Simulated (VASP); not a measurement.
# Ca2YGaC6N6 (Fm-3m) in VASP: single point with PBE

Aim: the single point of Ca2YGaC6N6 with PBE.

Everything below comes from runs of VASP 6.6.1. Logs are shortened: lines on timing, memory, paths and dates and some standing lists are left out, and cuts for length are marked.

**1. The cell of the first run**

It takes space group Fm-3m (No. 225, cubic). Conventional cell: a = 11.335 Å, b = 11.335 Å, c = 11.335 Å, α = 90.00°, β = 90.00°, γ = 90.00°. Within 5.3 Å of Ca (site symmetry -43m) lie 12 N at 4.04 Å and 12 C at 4.07 Å and 4 Y at 4.91 Å and 4 Ga at 4.91 Å. Y (site symmetry m-3m) has 6 N at 2.35 Å within 3.1 Å. Within 2.8 Å of Ga (site symmetry m-3m) lie 6 C at 2.14 Å. Within 1.6 Å of C (site symmetry 4mm) lie 1 N at 1.18 Å. Within 1.6 Å of N (site symmetry 4mm) lie 1 C at 1.18 Å.

**2. Single point, PBE, collinear spin, ferromagnetic start**

Contents of INCAR:

```
ALGO     = Normal         # electronic algorithm
EDIFF    = 1E-6           # SCF threshold, eV
ENCUT    = 600            # plane-wave cutoff, eV
GGA      = PE             # functional
GGA_COMPAT= False        
ISIF     = 2              # what is computed and relaxed
ISMEAR   = 0              # smearing method
ISPIN    = 2              # spin polarisation
LASPH    = True           # aspherical terms in the spheres
LCHARG   = False          # write CHGCAR
LMAXMIX  = 4              # l up to which the mixer works
LORBIT   = 11             # projections on sites
LREAL    = False          # projectors in reciprocal space
LWAVE    = False          # write WAVECAR
MAGMOM   = 0 0 0 0 1 1 1 1 1 1 1 1 1 1 1 1 # initial moments
NBANDS   = 67             # bands
NELM     = 200            # most SCF steps
PREC     = Accurate       # precision mode
SIGMA    = 0.1            # smearing width, eV
```

Contents of KPOINTS:

```
k-points
0
Gamma
  4 4 4
```

Contents of POSCAR:

```
Ca2YGaC6N6
1.0
    0.0000000000      5.6675911209      5.6675911209
    5.6675911209      0.0000000000      5.6675911209
    5.6675911209      5.6675911209      0.0000000000
Ca Y Ga C N
2 1 1 6 6
Direct
    0.2500000000      0.2500000000      0.2500000000
    0.7500000000      0.7500000000      0.7500000000
    0.5000000000      0.5000000000      0.5000000000
    0.0000000000      0.0000000000      0.0000000000
    0.8109107345      0.1890892655      0.1890892655
    0.1890892655      0.8109107345      0.1890892655
    0.1890892655      0.1890892655      0.8109107345
    0.1890892655      0.8109107345      0.8109107345
    0.8109107345      0.1890892655      0.8109107345
    0.8109107345      0.8109107345      0.1890892655
    0.7069876252      0.2930123748      0.2930123748
    0.2930123748      0.7069876252      0.2930123748
    0.2930123748      0.2930123748      0.7069876252
    0.2930123748      0.7069876252      0.7069876252
    0.7069876252      0.2930123748      0.7069876252
    0.7069876252      0.7069876252      0.2930123748
```

Potentials or basis: VASP PAW PBE potentials, release 64 (Ca_sv, Y_sv, Ga_d, C, N).

Launch:

```console
$ cat potpaw_PBE.64/Ca_sv/POTCAR potpaw_PBE.64/Y_sv/POTCAR potpaw_PBE.64/Ga_d/POTCAR potpaw_PBE.64/C/POTCAR potpaw_PBE.64/N/POTCAR > POTCAR
$ mpirun -np 1 vasp_std > vasp.out
```

OUTCAR:

```text
EDIFF = 1E-6
   ENCUT = 600
   GGA = PE
   ISIF = 2
   ISMEAR = 0
   ISPIN = 2
   LASPH = True
   LORBIT = 11
   LREAL = False
   NELM = 200
   PREC = Accurate

 ion  position               nearest neighbor table
   1  0.250  0.250  0.250-
   2  0.750  0.750  0.750-
   3  0.500  0.500  0.500-  11 2.35  12 2.35  13 2.35  14 2.35  15 2.35  16 2.35
   4  0.000  0.000  0.000-   5 2.14   6 2.14   7 2.14   8 2.14   9 2.14  10 2.14
   5  0.811  0.189  0.189-  11 1.18   4 2.14
   6  0.189  0.811  0.189-  12 1.18   4 2.14
   7  0.189  0.189  0.811-  13 1.18   4 2.14
   8  0.189  0.811  0.811-  14 1.18   4 2.14
   9  0.811  0.189  0.811-  15 1.18   4 2.14
  10  0.811  0.811  0.189-  16 1.18   4 2.14
  11  0.707  0.293  0.293-   5 1.18   3 2.35
  12  0.293  0.707  0.293-   6 1.18   3 2.35
  13  0.293  0.293  0.707-   7 1.18   3 2.35
  14  0.293  0.707  0.707-   8 1.18   3 2.35
  15  0.707  0.293  0.707-   9 1.18   3 2.35
  16  0.707  0.707  0.293-  10 1.18   3 2.35

  LATTYP: Found a face centered cubic cell.
 ALAT       =    11.3351822418

  Lattice vectors:

 A1 = (   0.0000000000,   5.6675911209,   5.6675911209)
 A2 = (   5.6675911209,   0.0000000000,   5.6675911209)
 A3 = (   5.6675911209,   5.6675911209,   0.0000000000)

Analysis of symmetry for initial positions (statically):
=====================================================================
 Subroutine PRICEL returns:
 Original cell was already a primitive cell.

 Routine SETGRP: Setting up the symmetry group for a
 face centered cubic supercell.

 Subroutine GETGRP returns: Found 48 space group operations
 (whereof 48 operations were pure point group operations)
 out of a pool of 48 trial point group operations.

The static configuration has the point symmetry O_h .

Analysis of symmetry for dynamics (positions and initial velocities):
=====================================================================
 Subroutine PRICEL returns:
 Original cell was already a primitive cell.

 Routine SETGRP: Setting up the symmetry group for a
 face centered cubic supercell.

 Subroutine GETGRP returns: Found 48 space group operations
 (whereof 48 operations were pure point group operations)
 out of a pool of 48 trial point group operations.

The dynamic configuration has the point symmetry O_h .

Analysis of structural, dynamic, and magnetic symmetry:
=====================================================================
 Subroutine PRICEL returns:
 Original cell was already a primitive cell.

 Routine SETGRP: Setting up the symmetry group for a
 face centered cubic supercell.

 Subroutine GETGRP returns: Found 48 space group operations
 (whereof 48 operations were pure point group operations)
 out of a pool of 48 trial point group operations.

The overall configuration has the point symmetry O_h .

 Subroutine INISYM returns: Found 48 space group operations
 (whereof 48 operations are pure point group operations),
 and found     1 'primitive' translations

----------------------------------------------------------------------------------------

                                     Primitive cell

  volume of cell :     364.1041

  direct lattice vectors                    reciprocal lattice vectors
     0.000000000  5.667591121  5.667591121    -0.088220902  0.088220902  0.088220902
     5.667591121  0.000000000  5.667591121     0.088220902 -0.088220902  0.088220902
     5.667591121  5.667591121  0.000000000     0.088220902  0.088220902 -0.088220902

  length of vectors
     8.015184229  8.015184229  8.015184229     0.152803084  0.152803084  0.152803084

  position of ions in fractional coordinates (direct lattice)
     0.250000000  0.250000000  0.250000000
     0.750000000  0.750000000  0.750000000
[... 71 lines left out ...]
   number of dos      NEDOS =    301   number of ions     NIONS =     16
   total plane-waves  NPLWV = 262144
   dimension x,y,z NGX =    64 NGY =   64 NGZ =   64
   dimension x,y,z NGXF=   128 NGYF=  128 NGZF=  128
   ions per type =               2   1   1   6   6
   NGX,Y,Z   is equivalent  to a cutoff of  13.27, 13.27, 13.27 a.u.
   NGXF,Y,Z  is equivalent  to a cutoff of  26.55, 26.55, 26.55 a.u.
 SYSTEM =  unknown system
   PREC   = accura    normal or accurate (medium, high low for compatibility)
   ISTART =      0    job   : 0-new  1-cont  2-samecut
   ICHARG =      2    charge: 1-file 2-atom 10-const
   ISPIN  =      2    spin polarized calculation?
   LNONCOLLINEAR =      F non collinear calculations
   LSORBIT =      F    spin-orbit coupling
   LASPH  =      T    aspherical Exc in radial PAW
   ENCUT  =  600.0 eV  44.10 Ry    6.64 a.u.  16.01 16.01 16.01*2*pi/ulx,y,z
   NELM   =    200;   NELMIN=  2; NELMDL= -5     # of ELM steps
   EDIFF  = 0.1E-05   stopping-criterion for ELM
   LREAL  =      F    real-space projection
   EDIFFG = 0.1E-04   stopping-criterion for IOM
   NSW    =      0    number of steps for IOM
   IBRION =     -1    ionic relax: 0-MD 1-quasi-New 2-CG
   NFREE  =      0    steps in history (QN), initial steepest desc. (CG)
   ISIF   =      2    stress and relaxation
   ISYM   =      2    0-nonsym 1-usesym 2-fastsym
   POTIM  = 0.5000    time-step for ionic-motion
   TEBEG  =    0.0;   TEEND  =   0.0 temperature during run
   PSTRESS=    0.0 pullay stress
   NELECT =      98.0000    total number of electrons
   NUPDOWN=      -1.0000    fix difference up-down
   EMIN   =  10.00;   EMAX   =-10.00  energy-range for DOS
   EFERMI =   0.00;   METHOD = LEGACY
   ISMEAR =     0;   SIGMA  =   0.10  broadening in eV -4-tet -1-fermi 0-gaus
   EFERMI_NEDOS =   21; number of points for ismear=-14 and -15
   IALGO  =     38    algorithm
   IMIX   =      4    mixing-type and parameters
     AMIX     =   0.40;   BMIX     =  1.00
     AMIX_MAG =   1.60;   BMIX_MAG =  1.00
  volume/ion in A,a.u.               =      22.76       153.57
  Fermi-wavevector in a.u.,A,eV,Ry     =   1.057000  1.997440 15.201097  1.117249
  Thomas-Fermi vector in A             =   2.192257
   LORBIT       =     11    0 simple, 1 ext, 2 COOP (PROOUT), +10 PAW based schemes
   GGA     = PE    functional components
   LHFCALC =     F    Hartree Fock is set to
   AEXX    =    0.0000 exact exchange contribution
   IVDW    =     0    specifies the selected vdW correction
   LEPSILON=     F    determine dielectric tensor
   LRPA    =     F    only Hartree local field effects (RPA)
 spin polarized calculation
 Gauss-broadening in eV      SIGMA  =   0.10
  energy-cutoff  :      600.00
  volume of cell :      364.10
 maximum number of plane-waves:     12180
   NGX = 33   NGY = 33   NGZ = 33

 number of electron      98.0000012 magnetization      -0.0317564

 number of electron      98.0000012 magnetization       0.6433530

 Free energy of the ion-electron system (eV)
  ---------------------------------------------------
  ext. energy  EPLUGINS =         0.00000000
  ---------------------------------------------------
  free energy    TOTEN  =      -114.12964365 eV

  energy without entropy =     -114.08549201  energy(sigma->0) =     -114.10756783

 E-fermi :   2.1164     XC(G=0):  -7.5671

 val. band max:        2.1082282559   @ k =   0.5000   0.2500   0.0000
 cond. band min:       2.1395948710   @ k =   0.2500   0.0000   0.0000
 fundamental gap:      0.0313666151
 Fermi energy:         2.1164457042

 spin component 1

 k-point     1 :       0.0000    0.0000    0.0000
  band No.  band energies     occupation
      1     -42.1979      1.00000
      2     -42.1978      1.00000
      3     -41.3737      1.00000
      4     -23.1229      1.00000
      5     -23.1229      1.00000
      6     -23.1229      1.00000
[... 501 lines left out ...]
     60       3.1779      0.00000
     61       3.1779      0.00000
 Fermi energy:         2.1164457042

 spin component 2

 k-point     1 :       0.0000    0.0000    0.0000
  band No.  band energies     occupation
      1     -42.1519      1.00000
      2     -42.1519      1.00000
      3     -41.3881      1.00000
      4     -23.0704      1.00000
      5     -23.0704      1.00000
      6     -23.0704      1.00000
[... 501 lines left out ...]
     60       3.3335      0.00000
     61       3.3335      0.00000
 [bands above 61 left out]

------------------------ aborting loop because EDIFF is reached ----------------------------------------

  FORCE on cell =-STRESS in cart. coord.  units (eV):
  Direction    XX          YY          ZZ          XY          YZ          ZX
  --------------------------------------------------------------------------------------
  -------------------------------------------------------------------------------------
  Total        0.9496717      0.9496717      0.9496717     -0.0000000     -0.0000000      0.0000000
  in kB        4.1788669      4.1788669      4.1788669     -0.0000000     -0.0000000      0.0000000
  external PRESSURE =       4.1788669 kB  Pullay stress =       0.0000000 kB

 VOLUME and BASIS-vectors are now :
 -----------------------------------------------------------------------------
  energy-cutoff  :      600.00
  volume of cell :      364.10
      direct lattice vectors                 reciprocal lattice vectors
     0.000000000  5.667591121  5.667591121    -0.088220902  0.088220902  0.088220902
     5.667591121  0.000000000  5.667591121     0.088220902 -0.088220902  0.088220902
     5.667591121  5.667591121  0.000000000     0.088220902  0.088220902 -0.088220902

 POSITION                                       TOTAL-FORCE (eV/Angst)
 -----------------------------------------------------------------------------------
      2.83380      2.83380      2.83380         0.000000     -0.000000     -0.000000
      8.50139      8.50139      8.50139         0.000000     -0.000000     -0.000000
      5.66759      5.66759      5.66759        -0.000000     -0.000000     -0.000000
      0.00000      0.00000      0.00000         0.000000     -0.000000     -0.000000
      2.14336      5.66759      5.66759        -0.356582     -0.000000     -0.000000
      5.66759      2.14336      5.66759         0.000000     -0.356582     -0.000000
[... 8 lines left out ...]
      5.66759      8.01383      5.66759         0.000000     -0.302548     -0.000000
      5.66759      5.66759      8.01383         0.000000     -0.000000     -0.302548
 -----------------------------------------------------------------------------------
    total drift:                                0.000000      0.000000      0.000000

  FREE ENERGIE OF THE ION-ELECTRON SYSTEM (eV)
  ---------------------------------------------------
  free  energy   TOTEN  =      -114.1296436484 eV

  energy  without entropy=     -114.0854920063  energy(sigma->0) =     -114.10756783

 total charge

# of ion       s       p       d       f       tot
--------------------------------------------------
    1        2.140   5.796   0.042   0.000   7.977
    2        2.140   5.796   0.042   0.000   7.977
    3        2.164   6.457   0.926   0.103   9.651
    4        0.686   0.759  10.169   0.000  11.614
    5        0.962   1.596   0.000   0.000   2.558
    6        0.962   1.596   0.000   0.000   2.558
[... 8 lines left out ...]
   15        1.311   2.571   0.000   0.000   3.882
   16        1.311   2.571   0.000   0.000   3.882
--------------------------------------------------
tot         20.768  43.814  11.178   0.103  75.863

 magnetization (x)

# of ion       s       p       d       f       tot
--------------------------------------------------
    1        0.051  -0.001   0.006   0.000   0.055
    2        0.051  -0.001   0.006   0.000   0.055
    3       -0.000  -0.002  -0.026  -0.000  -0.028
    4       -0.004   0.002  -0.002   0.000  -0.004
    5       -0.000  -0.005   0.000   0.000  -0.005
    6       -0.000  -0.005   0.000   0.000  -0.005
[... 8 lines left out ...]
   15        0.001   0.009   0.000   0.000   0.010
   16        0.001   0.009   0.000   0.000   0.010
--------------------------------------------------
tot          0.101   0.020  -0.017  -0.000   0.104
```

Run time: 23 min. Hardware: 1 thread of Oxide Virtual Turin-like, shared host; peak memory 1 GiB.

Results:

```yaml
Free_energy: -114.1296 eV
Pressure: 0.4 GPa
Largest_force: 0.357 eV/Å
Net_moment: 0.64 μB per cell
Site_moments: Ca +0.06; Y -0.03; Ga -0.00; C -0.01; N +0.01 μB
Valence_electrons_inside_the_program's_atomic_spheres: Ca 7.98; Y 9.65; Ga 11.61; C 2.56; N 3.88
```

Forces on the atoms (eV/Å):
```
Ca   0.000  0.000  0.000
Ca   0.000  0.000  0.000
Y    0.000  0.000  0.000
Ga   0.000  0.000  0.000
C   -0.357  0.000  0.000
C    0.000 -0.357  0.000
C    0.000  0.000 -0.357
C    0.357  0.000  0.000
C    0.000  0.357  0.000
C    0.000  0.000  0.357
N    0.303  0.000  0.000
N    0.000  0.303  0.000
N    0.000  0.000  0.303
N   -0.303  0.000  0.000
N    0.000 -0.303  0.000
N    0.000  0.000 -0.303
```

Levels at points of the mesh, in eV from the Fermi level:
Spin up:
```
           k point  band 47  band 48  band 49  band 50  band 51  band 52
(0.00, 0.00, 0.00)    -4.53    -1.43    -0.30    -0.30    -0.30    -0.07
(0.50, 0.00, 0.00)    -4.32    -0.55    -0.40     0.46     0.46     0.47
(0.50, 0.50, 0.00)    -4.51    -0.44    -0.24     0.13     0.63     0.71
```
Spin down:
| k point | band 45 | band 46 | band 47 | band 48 | band 49 | band 50 | band 51 | band 52 | band 53 | band 54 |
| --- | --- | --- | --- | --- | --- | --- | --- | --- | --- | --- |
| (0.00, 0.00, 0.00) | -5.46 | -4.54 | -4.54 | -1.16 | -0.30 | -0.30 | -0.30 | 0.27 | 0.73 | 0.73 |
| (0.50, 0.00, 0.00) | -5.45 | -4.33 | -4.33 | -0.28 | -0.10 | 0.45 | 0.48 | 0.48 | 0.69 | 0.69 |
| (0.50, 0.50, 0.00) | -5.38 | -4.60 | -4.53 | -0.21 | -0.14 | 0.39 | 0.78 | 0.87 | 0.87 | 0.87 |

Caveat: a moment this small can come from the mesh or the smearing.
